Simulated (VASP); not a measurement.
Here is a VASP 6.6.1 calculation.

The input INCAR:

```
SYSTEM = Ta2F
PREC = Accurate
ENCUT = 600
EDIFF = 1E-6
ISMEAR = 0
SIGMA = 0.2
LREAL = .FALSE.
LASPH = .TRUE.
NELM = 120
ALGO = Normal
ISIF = 2
LWAVE = .FALSE.
LCHARG = .TRUE.
GGA = PE
LELF = .TRUE.
LVHAR = .TRUE.
NBANDS = 22
GGA_COMPAT = .FALSE.
```

Contents of KPOINTS:

```
regular mesh
0
G
  5 5 7
  0 0 0
```

Contents of POSCAR:

```
Ta2F
1.0
    4.2768946710      0.0000000000      0.0000000000
    0.0000000000      4.2768946710      0.0000000000
    0.0000000000      0.0000000000      2.7488351984
Ta F
2 1
Direct
    0.0000000000      0.5000000000      0.0000000000
    0.5000000000      0.0000000000      0.0000000000
    0.0000000000      0.0000000000      0.0000000000
```

Potentials or basis: VASP PAW PBE potentials, release 64 (Ta_pv, F).

Command:

```bash
$ cat potpaw_PBE.64/Ta_pv/POTCAR potpaw_PBE.64/F/POTCAR > POTCAR
$ mpirun -np 1 vasp_std > vasp.out
```

(1) Predict the pressure.

(2) What does it give for the band gap on the k mesh?

Answers

(1) 0.5 GPa.

(2) zero (an odd number of electrons rules out a gap without spin polarisation).

Caveat: spin-orbit coupling is left out, which moves the levels of the heavy elements.

Timing: the PBE single point behind this (3 atoms in its input) took 15 s of wall time on one MPI rank of Intel Xeon 8481C. The host was shared, so the time is rough.
